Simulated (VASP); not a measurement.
# Al5Ni3Pd2 (P4/mmm) in VASP: further runs, part 2 of 2

VASP 6.6.1.

**3. Single point, PBE, collinear spin, ferrimagnetic start**

The input, INCAR:

```
PREC = Accurate
ENCUT = 600
EDIFF = 1E-6
ISMEAR = 0
SIGMA = 0.1
LREAL = False
LASPH = True
NELM = 200
ALGO = Normal
ISIF = 2
LWAVE = False
LCHARG = False
ISPIN = 2
MAGMOM = 0 0 0 0 0 -2 2 2 0 0
LORBIT = 11
LMAXMIX = 4
GGA = PE
NBANDS = 48
GGA_COMPAT = False
```

The input, KPOINTS:

```
Automatic mesh
0
Gamma
  6 6 1
```

The input, POSCAR:

```
Al5Ni3Pd2
1.0
    2.9029544279      0.0000000000      0.0000000000
    0.0000000000      2.9029544279      0.0000000000
    0.0000000000      0.0000000000     15.5574126640
Al Ni Pd
5 3 2
Direct
    0.0000000000      0.0000000000      0.7199096051
    0.0000000000      0.0000000000      0.9072203628
    0.0000000000      0.0000000000      0.0927796090
    0.0000000000      0.0000000000      0.2800903734
    0.0000000000      0.0000000000      0.5000000223
    0.5000000000      0.5000000000      0.8133703568
    0.5000000000      0.5000000000     -0.0000000366
    0.5000000000      0.5000000000      0.1866296039
    0.5000000000      0.5000000000      0.3901223231
    0.5000000000      0.5000000000      0.6098777801
```

Potentials or basis: VASP PAW PBE potentials, release 64 (Al, Ni, Pd).

The run is started by

```console
$ cat potpaw_PBE.64/Al/POTCAR potpaw_PBE.64/Ni/POTCAR potpaw_PBE.64/Pd/POTCAR > POTCAR
$ mpirun -np 1 vasp_std > vasp.out
```

OUTCAR:

```text
PREC = Accurate
   ENCUT = 600
   EDIFF = 1E-6
   ISMEAR = 0
   LREAL = False
   LASPH = True
   NELM = 200
   ISIF = 2
   ISPIN = 2
   LORBIT = 11
   GGA = PE

 ion  position               nearest neighbor table
   1  0.000  0.000  0.720-   6 2.52   6 2.52   6 2.52   6 2.52  10 2.67  10 2.67  10 2.67  10 2.67
                             2 2.91
   2  0.000  0.000  0.907-   7 2.51   7 2.51   7 2.51   7 2.51   6 2.52   6 2.52   6 2.52   6 2.52
                             3 2.89   1 2.91
   3  0.000  0.000  0.093-   7 2.51   7 2.51   7 2.51   7 2.51   8 2.52   8 2.52   8 2.52   8 2.52
                             2 2.89   4 2.91
   4  0.000  0.000  0.280-   8 2.52   8 2.52   8 2.52   8 2.52   9 2.67   9 2.67   9 2.67   9 2.67
                             3 2.91
   5  0.000  0.000  0.500-   9 2.67   9 2.67   9 2.67   9 2.67  10 2.67  10 2.67  10 2.67  10 2.67

   6  0.500  0.500  0.813-   1 2.52   1 2.52   1 2.52   1 2.52   2 2.52   2 2.52   2 2.52   2 2.52
                             7 2.90  10 3.17
   7  0.500  0.500  1.000-   2 2.51   2 2.51   2 2.51   2 2.51   3 2.51   3 2.51   3 2.51   3 2.51
                             6 2.90   8 2.90
   8  0.500  0.500  0.187-   4 2.52   4 2.52   4 2.52   4 2.52   3 2.52   3 2.52   3 2.52   3 2.52
                             7 2.90   9 3.17
   9  0.500  0.500  0.390-   5 2.67   5 2.67   5 2.67   5 2.67   4 2.67   4 2.67   4 2.67   4 2.67
                             8 3.17  10 3.42
  10  0.500  0.500  0.610-   5 2.67   5 2.67   5 2.67   5 2.67   1 2.67   1 2.67   1 2.67   1 2.67
                             6 3.17   9 3.42

  LATTYP: Found a simple tetragonal cell.
 ALAT       =     2.9029544279
 C/A-ratio  =     5.3591653091

  Lattice vectors:

 A1 = (   2.9029544279,   0.0000000000,   0.0000000000)
 A2 = (   0.0000000000,   2.9029544279,   0.0000000000)
 A3 = (   0.0000000000,   0.0000000000,  15.5574126640)

Analysis of symmetry for initial positions (statically):
=====================================================================
 Subroutine PRICEL returns:
 Original cell was already a primitive cell.

 Routine SETGRP: Setting up the symmetry group for a
 simple tetragonal supercell.

 Subroutine GETGRP returns: Found 16 space group operations
 (whereof 16 operations were pure point group operations)
 out of a pool of 16 trial point group operations.

The static configuration has the point symmetry D_4h.

Analysis of symmetry for dynamics (positions and initial velocities):
=====================================================================
 Subroutine PRICEL returns:
 Original cell was already a primitive cell.

 Routine SETGRP: Setting up the symmetry group for a
 simple tetragonal supercell.

 Subroutine GETGRP returns: Found 16 space group operations
 (whereof 16 operations were pure point group operations)
 out of a pool of 16 trial point group operations.

The dynamic configuration has the point symmetry D_4h.

Analysis of structural, dynamic, and magnetic symmetry:
=====================================================================
 Subroutine PRICEL returns:
 Original cell was already a primitive cell.

 Routine SETGRP: Setting up the symmetry group for a
 simple tetragonal supercell.

[... 122 lines left out ...]
   IALGO  =     38    algorithm
   IMIX   =      4    mixing-type and parameters
     AMIX     =   0.40;   BMIX     =  1.00
     AMIX_MAG =   1.60;   BMIX_MAG =  1.00
  volume/ion in A,a.u.               =      13.11        88.47
  Fermi-wavevector in a.u.,A,eV,Ry     =   1.295707  2.448530 22.842218  1.678856
  Thomas-Fermi vector in A             =   2.427209
   LORBIT       =     11    0 simple, 1 ext, 2 COOP (PROOUT), +10 PAW based schemes
   GGA     = PE    functional components
   LHFCALC =     F    Hartree Fock is set to
   AEXX    =    0.0000 exact exchange contribution
   IVDW    =     0    specifies the selected vdW correction
   LEPSILON=     F    determine dielectric tensor
   LRPA    =     F    only Hartree local field effects (RPA)
 spin polarized calculation
 Gauss-broadening in eV      SIGMA  =   0.10
  energy-cutoff  :      600.00
  volume of cell :      131.10
 maximum number of plane-waves:      4400
 NGX is ok and might be reduce to    24
   NGX = 11   NGY = 11   NGZ = 63

 number of electron      65.0000001 magnetization       0.0000183

 number of electron      65.0000001 magnetization      -0.0001595

 Free energy of the ion-electron system (eV)
  ---------------------------------------------------
  ext. energy  EPLUGINS =         0.00000000
  ---------------------------------------------------
  free energy    TOTEN  =       -52.90699387 eV

  energy without entropy =      -52.87921729  energy(sigma->0) =      -52.89310558

 E-fermi :  10.0306     XC(G=0): -11.9650

 val. band max:       10.0170712410   @ k =   0.3333   0.3333   0.0000
 cond. band min:      10.0762491774   @ k =   0.5000   0.3333   0.0000
 fundamental gap:      0.0591779364
 Fermi energy:        10.0305852336

 spin component 1

 k-point     1 :       0.0000    0.0000    0.0000
  band No.  band energies     occupation
      1      -0.8384      1.00000
      2      -0.1910      1.00000
      3       0.0174      1.00000
      4       1.5819      1.00000
      5       1.8892      1.00000
      6       4.1002      1.00000
[... 459 lines left out ...]
     43      13.0884      0.00000
     44      13.0960      0.00000
 Fermi energy:        10.0305852336

 spin component 2

 k-point     1 :       0.0000    0.0000    0.0000
  band No.  band energies     occupation
      1      -0.8383      1.00000
      2      -0.1909      1.00000
      3       0.0174      1.00000
      4       1.5819      1.00000
      5       1.8892      1.00000
      6       4.1002      1.00000
[... 459 lines left out ...]
     43      13.0883      0.00000
     44      13.0960      0.00000
 [bands above 44 left out]

------------------------ aborting loop because EDIFF is reached ----------------------------------------

  FORCE on cell =-STRESS in cart. coord.  units (eV):
  Direction    XX          YY          ZZ          XY          YZ          ZX
  --------------------------------------------------------------------------------------
  -------------------------------------------------------------------------------------
  Total       -0.1501501     -0.1501501     -0.0489305      0.0000000     -0.0000000      0.0000000
  in kB       -1.8349249     -1.8349249     -0.5979605      0.0000000     -0.0000000      0.0000000
  external PRESSURE =      -1.4226035 kB  Pullay stress =       0.0000000 kB

 VOLUME and BASIS-vectors are now :
 -----------------------------------------------------------------------------
  energy-cutoff  :      600.00
  volume of cell :      131.10
      direct lattice vectors                 reciprocal lattice vectors
     2.902954428  0.000000000  0.000000000     0.344476644  0.000000000  0.000000000
     0.000000000  2.902954428  0.000000000     0.000000000  0.344476644  0.000000000
     0.000000000  0.000000000 15.557412664     0.000000000  0.000000000  0.064278040

 POSITION                                       TOTAL-FORCE (eV/Angst)
 -----------------------------------------------------------------------------------
      0.00000      0.00000     11.19993         0.000000      0.000000     -0.019412
      0.00000      0.00000     14.11400         0.000000      0.000000     -0.005117
      0.00000      0.00000      1.44341         0.000000      0.000000      0.005122
      0.00000      0.00000      4.35748         0.000000      0.000000      0.019421
      0.00000      0.00000      7.77871         0.000000      0.000000     -0.000019
      1.45148      1.45148     12.65394         0.000000      0.000000     -0.030894
      1.45148      1.45148     15.55741        -0.000000     -0.000000      0.000004
      1.45148      1.45148      2.90347         0.000000      0.000000      0.030883
      1.45148      1.45148      6.06929         0.000000      0.000000     -0.009301
      1.45148      1.45148      9.48812        -0.000000      0.000000      0.009313
 -----------------------------------------------------------------------------------
    total drift:                                0.000000     -0.000000     -0.000010

  FREE ENERGIE OF THE ION-ELECTRON SYSTEM (eV)
  ---------------------------------------------------
  free  energy   TOTEN  =       -52.9069938699 eV

  energy  without entropy=      -52.8792172878  energy(sigma->0) =      -52.89310558

 total charge

# of ion       s       p       d       tot
------------------------------------------
    1        0.376   0.387   0.000   0.763
    2        0.382   0.405   0.000   0.786
    3        0.382   0.405   0.000   0.786
    4        0.376   0.387   0.000   0.763
    5        0.371   0.372   0.000   0.743
    6        0.465   0.493   8.462   9.420
    7        0.470   0.499   8.467   9.436
    8        0.465   0.493   8.462   9.420
    9        0.508   0.581   8.602   9.691
   10        0.508   0.581   8.602   9.691
--------------------------------------------------
tot          4.304   4.602  42.595  51.501

 magnetization (x)

# of ion       s       p       d       tot
------------------------------------------
    1        0.000   0.000   0.000   0.000
    2        0.000   0.000   0.000   0.000
    3       -0.000  -0.000   0.000  -0.000
    4       -0.000  -0.000   0.000  -0.000
    5       -0.000  -0.000   0.000  -0.000
    6       -0.000   0.000   0.000   0.000
    7       -0.000  -0.000  -0.000  -0.000
    8       -0.000  -0.000  -0.000  -0.000
    9       -0.000  -0.000   0.000  -0.000
   10       -0.000  -0.000  -0.000  -0.000
--------------------------------------------------
tot         -0.000  -0.000  -0.000  -0.000
```

Wall time 3.2 min (1 thread of Oxide Virtual Turin-like, shared host); peak memory 0.34 GiB.

What came out:

- Free energy: -52.9070 eV
- Pressure: -0.1 GPa
- Largest force: 0.031 eV/Å
- Net moment: 0.00 μB per cell
- Valence electrons inside the program's atomic spheres: Al 0.76, 0.79, 0.74 (each value once); Ni 9.42, 9.44 (each value once); Pd 9.69

Forces on the atoms (eV/Å):
```
Al   0.000  0.000 -0.019
Al   0.000  0.000 -0.005
Al   0.000  0.000  0.005
Al   0.000  0.000  0.019
Al   0.000  0.000  0.000
Ni   0.000  0.000 -0.031
Ni   0.000  0.000  0.000
Ni   0.000  0.000  0.031
Pd   0.000  0.000 -0.009
Pd   0.000  0.000  0.009
```

Stress tensor (GPa, compression positive):
```
-0.18  0.00  0.00
 0.00 -0.18  0.00
 0.00  0.00 -0.06
```

Levels at points of the mesh, in eV from the Fermi level:
Spin up:
| k point | band 28 | band 29 | band 30 | band 31 | band 32 | band 33 | band 34 | band 35 | band 36 | band 37 |
| --- | --- | --- | --- | --- | --- | --- | --- | --- | --- | --- |
| (0.00, 0.00, 0.00) | -1.56 | -1.56 | -1.55 | -1.49 | -0.75 | 0.47 | 0.99 | 3.94 | 5.56 | 5.56 |
| (0.50, 0.00, 0.00) | -1.94 | -1.75 | -1.53 | -1.30 | -0.96 | -0.72 | -0.69 | -0.50 | 1.90 | 2.26 |
| (0.50, 0.50, 0.00) | -0.90 | -0.90 | -0.60 | -0.60 | 1.23 | 1.23 | 1.47 | 1.67 | 1.78 | 1.78 |
Spin down:
| k point | band 30 | band 31 | band 32 | band 33 | band 34 | band 35 |
| --- | --- | --- | --- | --- | --- | --- |
| (0.00, 0.00, 0.00) | -1.55 | -1.49 | -0.75 | 0.47 | 0.99 | 3.94 |
| (0.50, 0.00, 0.00) | -1.53 | -1.30 | -0.96 | -0.72 | -0.69 | -0.50 |
| (0.50, 0.50, 0.00) | -0.60 | -0.60 | 1.23 | 1.23 | 1.47 | 1.67 |

Caveat: the k points lie up to 0.40 Å⁻¹ apart; the moments typed at the start vanished in this run.
